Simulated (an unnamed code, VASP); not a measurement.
## Two plane-wave programs on F

Contents of INCAR:

```
PREC     = Accurate       # precision mode
ENCUT    = 520            # plane-wave cutoff, eV
EDIFF    = 1E-7           # SCF threshold, eV
ISMEAR   = -1             # smearing method
SIGMA    = 0.02           # smearing width, eV
LREAL    = False          # projectors in reciprocal space
LASPH    = True           # aspherical terms in the spheres
NELM     = 100            # most SCF steps
ALGO     = Normal         # electronic algorithm
ISIF     = 2              # what is computed and relaxed
LWAVE    = False          # write WAVECAR
LCHARG   = False          # write CHGCAR
GGA      = PE             # functional
NBANDS   = 22             # bands
```

The input KPOINTS:

```
Automatic mesh
0
Gamma
  10 10 4
```

File POSCAR:

```
F
1.0
    2.5112185160     -1.6304914466      0.1027353268
    2.5112185160      1.6304914466      0.1027353268
   -0.3011689780      0.0000000000      6.4767010582
F
4
Direct
    0.5962741259      0.9035515052      0.5965946784
    0.0964484948      0.4037258741      0.9034053216
    0.4037258741      0.0964484948      0.4034053216
    0.9035515052      0.5962741259      0.0965946784
```

Input for the unnamed code:

```yaml
crystal:
  lattice:
    - [2.511218516, -1.6304914466, 0.1027353268]
    - [2.511218516, 1.6304914466, 0.1027353268]
    - [-0.301168978, 0.0, 6.4767010582]
  atoms:
    - { symbol: F, position: [0.5962741259, 0.9035515052, 0.5965946784] }
    - { symbol: F, position: [0.0964484948, 0.4037258741, 0.9034053216] }
    - { symbol: F, position: [0.4037258741, 0.0964484948, 0.4034053216] }
    - { symbol: F, position: [0.9035515052, 0.5962741259, 0.0965946784] }
kpoints:
  mp_grid: { grid: [10, 10, 4] }
  band_path:
    path:
      - [0.0, 0.0, 0.0]
      - [-0.3597181349, 0.3597181349, 0.0]
      - [-0.6402818651, -0.3597181349, 0.0]
      - [-0.5, -0.5, 0.0]
      - [-0.5, -0.5, 0.5]
      - [-0.6405942499, -0.3594057501, 0.5]
      - [-0.3594057501, 0.3594057501, 0.5]
      - [0.0, 0.0, 0.5]
      - [-0.5, 0.0, 0.5]
      - [-0.010417, -0.010417, 0.0]
    npoints: 1
hamiltonian:
  xc: pbe
scf:
  occupations: { method: fermi_dirac, width: 0.02 }
  n_extra_bands: 5
output:
  forces: true
  stress: true
  eigenvalues: true
```

Change from the starting cell: uniaxial_x strain +2.1%.

Alike in both runs: task single point; functional PBE; k mesh 10 × 10 × 4; occupations fermi-dirac, width 0.02 eV; no spin polarisation.

|  | VASP | unnamed code |
| --- | --- | --- |
| version | VASP 6.6.1 | unnamed code |
| potentials or method | VASP PAW PBE potentials, release 64 (F) | plane waves, PAW |
| plane-wave cutoff (eV) | 520 | 420 |
| valence electrons in the cell | 28 | 28 |

|  | VASP | unnamed code | unnamed code less VASP |
| --- | --- | --- | --- |
| gap on the k mesh at the Fermi level (eV) | 2.93 | 3.00 | +0.071 |
| pressure (GPa) | 4.7 | 4.3 | -0.47 |
| traceless stress, the component that is largest in VASP (GPa) | 3.81 | 2.21 | -1.594 |
| rms of the force components (eV/Å) | 0.581 | 0.347 | -0.2341 |

Atom by atom the forces differ by 0.234 eV/Å (rms over components). With one functional, cell and mesh, what is left measures potentials, basis and numerics.

Cost of the runs:

|  | unnamed code | VASP |
| --- | --- | --- |
| wall time | 1.4 s | not given |
| run on | 4 threads | 1 core |
| processor | Intel Xeon Platinum 8488C (Sapphire Rapids) | Intel Xeon 8259CL |
| launch command | `dft run input.yaml --threads 4 --pin off --max-ram 4608MiB --backend cpu --events-out ev --progress --plain --runs-dir out` | `mpirun -np 1 vasp_std > vasp.out` |

Each run was timed once on a shared host, so it is rough. A time includes anything else that the run computed. The unnamed code was a development build. These times show the scale of the cost.
